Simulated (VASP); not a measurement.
# MoS3 (Pm-3m) in VASP: single point with PBE+U

Aim: the single point of MoS3 with PBE+U.

Program: VASP 6.6.1. These are calculated values, not measurements. Logs are shortened: lines on timing, memory, paths and dates and some standing lists are left out, and cuts for length are marked.

## 1. The cell of the first run

It takes space group Pm-3m (No. 221, cubic). Conventional cell: a = 4.537 Å, b = 4.537 Å, c = 4.537 Å, α = 90.00°, β = 90.00°, γ = 90.00°. Within 3.0 Å of Mo (site symmetry m-3m) lie 6 S at 2.27 Å. Within 3.0 Å of S (site symmetry 4/mmm) lie 2 Mo at 2.27 Å.

## 2. Single point, PBE+U, collinear spin, ferromagnetic start

INCAR reads:

```
SYSTEM = MoS3
PREC = Accurate ; ENCUT = 520
EDIFF = 1E-7 ; ISMEAR = 0
SIGMA = 0.1 ; LREAL = .False.
LASPH = .True. ; NELM = 150
ALGO = Normal ; ISIF = 2
LWAVE = .False. ; LCHARG = .True.
ISPIN = 2 ; MAGMOM = 1 0 0 0
LORBIT = 11 ; LMAXMIX = 4
LDAU = .True. ; LDAUTYPE = 2
LDAUL = 2 -1 ; LDAUU = 4.38 0
LDAUJ = 0 0 ; LDAUPRINT = 1
GGA = PE ; LELF = .True.
LVHAR = .True. ; NBANDS = 28
```

KPOINTS reads:

```
Automatic mesh
0
Gamma
  4 4 4
  0 0 0
```

POSCAR reads:

```
MoS3
1.0
    4.5369534554      0.0000000000      0.0000000000
    0.0000000000      4.5369534554      0.0000000000
    0.0000000000      0.0000000000      4.5369534554
Mo S
1 3
Direct
    0.0000000000      0.0000000000      0.0000000000
    0.0000000000      0.0000000000      0.5000000000
    0.0000000000      0.5000000000      0.0000000000
    0.5000000000      0.0000000000      0.0000000000
```

Potentials or basis: VASP PAW PBE potentials, release 64 (Mo_sv, S).

On the command line:

```console
$ cat potpaw_PBE.64/Mo_sv/POTCAR potpaw_PBE.64/S/POTCAR > POTCAR
$ mpirun -np 1 vasp_std > vasp.out
```

OUTCAR:

```text
SYSTEM = MoS3
   PREC = Accurate
   ENCUT = 520
   EDIFF = 1E-7
   ISMEAR = 0
   LREAL = .False.
   LASPH = .True.
   NELM = 150
   ISIF = 2
   ISPIN = 2
   LORBIT = 11
   GGA = PE

 ion  position               nearest neighbor table
   1  0.000  0.000  0.000-   2 2.27   3 2.27   4 2.27   2 2.27   3 2.27   4 2.27
   2  0.000  0.000  0.500-   1 2.27   1 2.27
   3  0.000  0.500  0.000-   1 2.27   1 2.27
   4  0.500  0.000  0.000-   1 2.27   1 2.27

  LATTYP: Found a simple cubic cell.
 ALAT       =     4.5369534554

  Lattice vectors:

 A1 = (   4.5369534554,   0.0000000000,   0.0000000000)
 A2 = (   0.0000000000,   4.5369534554,   0.0000000000)
 A3 = (   0.0000000000,   0.0000000000,   4.5369534554)

Analysis of symmetry for initial positions (statically):
=====================================================================
 Subroutine PRICEL returns:
 Original cell was already a primitive cell.

 Routine SETGRP: Setting up the symmetry group for a
 simple cubic supercell.

 Subroutine GETGRP returns: Found 48 space group operations
 (whereof 48 operations were pure point group operations)
 out of a pool of 48 trial point group operations.

The static configuration has the point symmetry O_h .

Analysis of symmetry for dynamics (positions and initial velocities):
=====================================================================
 Subroutine PRICEL returns:
 Original cell was already a primitive cell.

 Routine SETGRP: Setting up the symmetry group for a
 simple cubic supercell.

 Subroutine GETGRP returns: Found 48 space group operations
 (whereof 48 operations were pure point group operations)
 out of a pool of 48 trial point group operations.

The dynamic configuration has the point symmetry O_h .

Analysis of structural, dynamic, and magnetic symmetry:
=====================================================================
 Subroutine PRICEL returns:
 Original cell was already a primitive cell.

 Routine SETGRP: Setting up the symmetry group for a
 simple cubic supercell.

 Subroutine GETGRP returns: Found 48 space group operations
 (whereof 48 operations were pure point group operations)
 out of a pool of 48 trial point group operations.

The overall configuration has the point symmetry O_h .

 Subroutine INISYM returns: Found 48 space group operations
 (whereof 48 operations are pure point group operations),
 and found     1 'primitive' translations

----------------------------------------------------------------------------------------

                                     Primitive cell

  volume of cell :      93.3884

  direct lattice vectors                    reciprocal lattice vectors
     4.536953455  0.000000000  0.000000000     0.220412224  0.000000000  0.000000000
     0.000000000  4.536953455  0.000000000     0.000000000  0.220412224  0.000000000
     0.000000000  0.000000000  4.536953455     0.000000000  0.000000000  0.220412224

  length of vectors
     4.536953455  4.536953455  4.536953455     0.220412224  0.220412224  0.220412224

  position of ions in fractional coordinates (direct lattice)
     0.000000000  0.000000000  0.000000000
     0.000000000  0.000000000  0.500000000
     0.000000000  0.500000000  0.000000000
     0.500000000  0.000000000  0.000000000

  ion indices of the primitive-cell ions
   primitive index   ion index
                 1           1
                 2           2
                 3           3
                 4           4

----------------------------------------------------------------------------------------

 KPOINTS: Automatic mesh

Automatic generation of k-mesh.
 Grid dimensions read from file:
 generate k-points for:    4    4    4

 Generating k-lattice:

  Cartesian coordinates                     Fractional coordinates (reciprocal lattice)
     0.055103056  0.000000000  0.000000000     0.250000000  0.000000000  0.000000000
     0.000000000  0.055103056  0.000000000     0.000000000  0.250000000  0.000000000
     0.000000000  0.000000000  0.055103056     0.000000000  0.000000000  0.250000000

  Length of vectors
     0.055103056  0.055103056  0.055103056

[... 64 lines left out ...]
   angular momentum for each species LDAUL =     2   -1
   U (eV)           for each species LDAUU =   4.4  0.0
   J (eV)           for each species LDAUJ =   0.0  0.0
   GGA     = PE    functional components
   LHFCALC =     F    Hartree Fock is set to
   AEXX    =    0.0000 exact exchange contribution
   IVDW    =     0    specifies the selected vdW correction
   LEPSILON=     F    determine dielectric tensor
   LRPA    =     F    only Hartree local field effects (RPA)
 spin polarized calculation
 Gauss-broadening in eV      SIGMA  =   0.10
  energy-cutoff  :      520.00
  volume of cell :       93.39
 maximum number of plane-waves:      2524
 NGX is ok and might be reduce to    36
   NGX = 17   NGY = 17   NGZ = 17

 number of electron      32.0000003 magnetization       0.0000178

atom =   1  type =  1  l = 2

 onsite density matrix

spin component  1

  0.3651  0.0000 -0.0000 -0.0000 -0.0000
  0.0000  0.3651 -0.0000 -0.0000  0.0000
 -0.0000 -0.0000  0.4230 -0.0000  0.0000
 -0.0000 -0.0000 -0.0000  0.3651  0.0000
 -0.0000  0.0000  0.0000  0.0000  0.4230

spin component  2

  0.3651  0.0000 -0.0000 -0.0000 -0.0000
  0.0000  0.3651 -0.0000 -0.0000  0.0000
 -0.0000 -0.0000  0.4230 -0.0000  0.0000
 -0.0000 -0.0000 -0.0000  0.3651  0.0000
 -0.0000  0.0000  0.0000  0.0000  0.4230

 occupancies and eigenvectors

  o =  0.3651  v =  1.0000  0.0000  0.0000  0.0000  0.0000  0.0000  0.0000  0.0000  0.0000  0.0000      0.0000  0.0000  0.0000  0.0000  0.0000  0.0000  0.0000  0.0000  0.0000  0.0000
  o =  0.3651  v =  0.0000  0.0580 -0.0000  0.9983 -0.0000  0.0000  0.0000  0.0000  0.0000  0.0000      0.0000  0.0000  0.0000  0.0000  0.0000  0.0000  0.0000  0.0000  0.0000  0.0000
  o =  0.3651  v =  0.0000  0.9983  0.0000 -0.0580 -0.0000  0.0000  0.0000  0.0000  0.0000  0.0000      0.0000  0.0000  0.0000  0.0000  0.0000  0.0000  0.0000  0.0000  0.0000  0.0000
  o =  0.3651  v =  0.0000  0.0000  0.0000  0.0000  0.0000  1.0000  0.0000  0.0000  0.0000  0.0000      0.0000  0.0000  0.0000  0.0000  0.0000  0.0000  0.0000  0.0000  0.0000  0.0000
  o =  0.3651  v =  0.0000  0.0000  0.0000  0.0000  0.0000  0.0000  0.6179 -0.0000 -0.7863  0.0000      0.0000  0.0000  0.0000  0.0000  0.0000  0.0000  0.0000  0.0000  0.0000  0.0000
  o =  0.3651  v =  0.0000  0.0000  0.0000  0.0000  0.0000  0.0000  0.7863  0.0000  0.6179 -0.0000      0.0000  0.0000  0.0000  0.0000  0.0000  0.0000  0.0000  0.0000  0.0000  0.0000
  o =  0.4230  v =  0.0000  0.0000  0.0000  0.0000  0.0000  0.0000 -0.0000 -1.0000  0.0000 -0.0001      0.0000  0.0000  0.0000  0.0000  0.0000  0.0000  0.0000  0.0000  0.0000  0.0000
  o =  0.4230  v =  0.0000  0.0000  0.0000  0.0000  0.0000  0.0000  0.0000 -0.0001  0.0000  1.0000      0.0000  0.0000  0.0000  0.0000  0.0000  0.0000  0.0000  0.0000  0.0000  0.0000
  o =  0.4230  v =  0.0000 -0.0000  1.0000  0.0000 -0.0023  0.0000  0.0000  0.0000  0.0000  0.0000      0.0000  0.0000  0.0000  0.0000  0.0000  0.0000  0.0000  0.0000  0.0000  0.0000
  o =  0.4230  v =  0.0000  0.0000  0.0023  0.0000  1.0000  0.0000  0.0000  0.0000  0.0000  0.0000      0.0000  0.0000  0.0000  0.0000  0.0000  0.0000  0.0000  0.0000  0.0000  0.0000

 number of electron      32.0000003 magnetization      -0.0000054

 Free energy of the ion-electron system (eV)
  ---------------------------------------------------
  ext. energy  EPLUGINS =         0.00000000
  ---------------------------------------------------
  free energy    TOTEN  =       -17.81756046 eV

  energy without entropy =      -17.81756046  energy(sigma->0) =      -17.81756046

 E-fermi :   4.0436     XC(G=0):  -8.9502

 val. band max:        3.6193394577   @ k =   0.5000   0.2500   0.2500
 cond. band min:       4.4590998478   @ k =   0.5000   0.5000   0.0000
 fundamental gap:      0.8397603901
 Fermi energy:         4.0435770984

 spin component 1

 k-point     1 :       0.0000    0.0000    0.0000
  band No.  band energies     occupation
      1     -58.7115      1.00000
      2     -32.8394      1.00000
      3     -32.8394      1.00000
      4     -32.8394      1.00000
      5     -10.1747      1.00000
      6      -8.6297      1.00000
[... 299 lines left out ...]
     27      13.4934      0.00000
     28      13.4934      0.00000
 Fermi energy:         4.0435770984

 spin component 2

 k-point     1 :       0.0000    0.0000    0.0000
  band No.  band energies     occupation
      1     -58.7115      1.00000
      2     -32.8394      1.00000
      3     -32.8394      1.00000
      4     -32.8394      1.00000
      5     -10.1747      1.00000
      6      -8.6297      1.00000
[... 299 lines left out ...]
     27      13.4934      0.00000
     28      13.4934      0.00000

------------------------ aborting loop because EDIFF is reached ----------------------------------------

  FORCE on cell =-STRESS in cart. coord.  units (eV):
  Direction    XX          YY          ZZ          XY          YZ          ZX
  --------------------------------------------------------------------------------------
  -------------------------------------------------------------------------------------
  Total        6.5159216      6.5159216      6.5159216      0.0000000      0.0000000     -0.0000000
  in kB      111.7875554    111.7875554    111.7875554      0.0000000      0.0000000     -0.0000000
  external PRESSURE =     111.7875554 kB  Pullay stress =       0.0000000 kB

 VOLUME and BASIS-vectors are now :
 -----------------------------------------------------------------------------
  energy-cutoff  :      520.00
  volume of cell :       93.39
      direct lattice vectors                 reciprocal lattice vectors
     4.536953455  0.000000000  0.000000000     0.220412224  0.000000000  0.000000000
     0.000000000  4.536953455  0.000000000     0.000000000  0.220412224  0.000000000
     0.000000000  0.000000000  4.536953455     0.000000000  0.000000000  0.220412224

 POSITION                                       TOTAL-FORCE (eV/Angst)
 -----------------------------------------------------------------------------------
      0.00000      0.00000      0.00000         0.000000      0.000000      0.000000
      0.00000      0.00000      2.26848         0.000000      0.000000      0.000000
      0.00000      2.26848      0.00000         0.000000      0.000000      0.000000
      2.26848      0.00000      0.00000         0.000000      0.000000      0.000000
 -----------------------------------------------------------------------------------
    total drift:                                0.000000     -0.000000     -0.000000

  FREE ENERGIE OF THE ION-ELECTRON SYSTEM (eV)
  ---------------------------------------------------
  free  energy   TOTEN  =       -17.8175604627 eV

  energy  without entropy=      -17.8175604623  energy(sigma->0) =      -17.81756046

 total charge

# of ion       s       p       d       tot
------------------------------------------
    1        2.345   6.298   3.825  12.468
    2        1.355   2.393   0.000   3.748
    3        1.355   2.393   0.000   3.748
    4        1.355   2.393   0.000   3.748
--------------------------------------------------
tot          6.410  13.478   3.825  23.712

 magnetization (x)

# of ion       s       p       d       tot
------------------------------------------
    1        0.000   0.000   0.000   0.000
    2       -0.000  -0.000   0.000  -0.000
    3       -0.000  -0.000   0.000  -0.000
    4       -0.000  -0.000   0.000  -0.000
--------------------------------------------------
tot         -0.000  -0.000   0.000  -0.000
```

Wall time 48 s (1 thread of Intel Xeon Platinum 8259CL at 2.50GHz (Skylake/Cascade Lake), shared host); peak memory 0.25 GiB.

Results:

```
Free energy                                           : -17.8176 eV
Pressure                                              : 11.2 GPa
Band gap on the k mesh                                : zero (filled and empty bands overlap)
Net moment                                            : 0.00 μB per cell
Valence electrons inside the program's atomic spheres : Mo 12.47; S 3.75
```

Levels at points of the mesh, in eV from the Fermi level:
Spin up:
```
           k point  band 14  band 15  band 16  band 17  band 18  band 19
(0.00, 0.00, 0.00)    -1.27    -1.27    -1.27    -0.48    -0.48    -0.48
(0.50, 0.00, 0.00)    -1.92    -1.77    -0.74    -0.74     0.56     1.63
(0.50, 0.50, 0.00)    -2.16    -2.16     0.42     1.65     1.65     1.70
(0.50, 0.50, 0.50)     0.44     0.44     0.44     1.78     1.78     1.78
```
Spin down:
| k point | band 12 | band 13 | band 14 | band 15 | band 16 | band 17 | band 18 | band 19 | band 20 | band 21 |
| --- | --- | --- | --- | --- | --- | --- | --- | --- | --- | --- |
| (0.00, 0.00, 0.00) | -1.96 | -1.96 | -1.27 | -1.27 | -1.27 | -0.48 | -0.48 | -0.48 | 0.52 | 0.52 |
| (0.50, 0.00, 0.00) | -3.65 | -2.62 | -1.92 | -1.77 | -0.74 | -0.74 | 0.56 | 1.63 | 1.63 | 3.23 |
| (0.50, 0.50, 0.00) | -3.90 | -2.89 | -2.16 | -2.16 | 0.42 | 1.65 | 1.65 | 1.70 | 1.80 | 7.33 |
| (0.50, 0.50, 0.50) | -5.41 | -5.41 | 0.44 | 0.44 | 0.44 | 1.78 | 1.78 | 1.78 | 4.37 | 7.29 |

Eigenvalues of the final occupation matrices:
```tsv
site	spin	trace	eigenvalues
site 1 d	1	1.94	0.37 0.37 0.37 0.42 0.42
site 1 d	2	1.94	0.37 0.37 0.37 0.42 0.42
```

The state reached can hang on the start; a lower one may exist.
